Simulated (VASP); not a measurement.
Input of a VASP 6.6.1 run:

The input INCAR:

```
  ALGO = Normal
  EDIFF = 1E-6
  ENCUT = 520
  GGA = PE
  ISIF = 2
  ISMEAR = 0
  LASPH = True
  LCHARG = False
  LREAL = False
  LWAVE = False
  NBANDS = 59
  NELM = 100
  PREC = Accurate
  SIGMA = 0.02
```

File KPOINTS:

```
k-points
0
Gamma
  6 6 6
```

POSCAR

```
HfZr3Se8
1.0
    7.5836549018     -0.0000000289      0.0000000000
   -3.7918274259      6.5676378129      0.0000000000
    0.0000000000      0.0000000000      6.9209960000
Zr Hf Se
3 1 8
Direct
    0.0000000000      0.5000000000      0.0000000000
    0.5000000000      0.0000000000      0.0000000000
    0.5000000000      0.5000000000      0.0000000000
    0.0000000000      0.0000000000      0.0000000000
    0.3311560000      0.1655780000      0.7715660000
    0.3333333333      0.6666666667      0.7709960000
    0.8344220000      0.1655780000      0.7715660000
    0.8344220000      0.6688440000      0.7715660000
    0.1655780000      0.3311560000      0.2284340000
    0.1655780000      0.8344220000      0.2284340000
    0.6666666667      0.3333333333      0.2290040000
    0.6688440000      0.8344220000      0.2284340000
```

Potentials or basis: VASP PAW PBE potentials, release 64 (Zr_sv, Hf_pv, Se).

The run is started by

```bash
$ cat potpaw_PBE.64/Zr_sv/POTCAR potpaw_PBE.64/Hf_pv/POTCAR potpaw_PBE.64/Se/POTCAR > POTCAR
$ mpirun -np 1 vasp_std > vasp.out
```

(1) Estimate the largest force.

(2) Predict the pressure.

(3) What does it give for the band gap on the k mesh?

Answers

(1) 0.029 eV/Å.

(2) 0.0 GPa.

(3) 0.41 eV (least direct gap 0.45 eV).

Caveat: semilocal functionals underestimate gaps, and a narrow one can read as zero; spin-orbit coupling is left out, which moves the levels of the heavy elements; this functional lacks dispersion, which binds layers or chains, so the pressure and a relaxed spacing across them are unreliable.

Run time: the PBE single point behind this (12 atoms in its input) took 21 min of wall time on one MPI rank of Intel Xeon Platinum 8488C (Sapphire Rapids). The host was shared with other jobs.
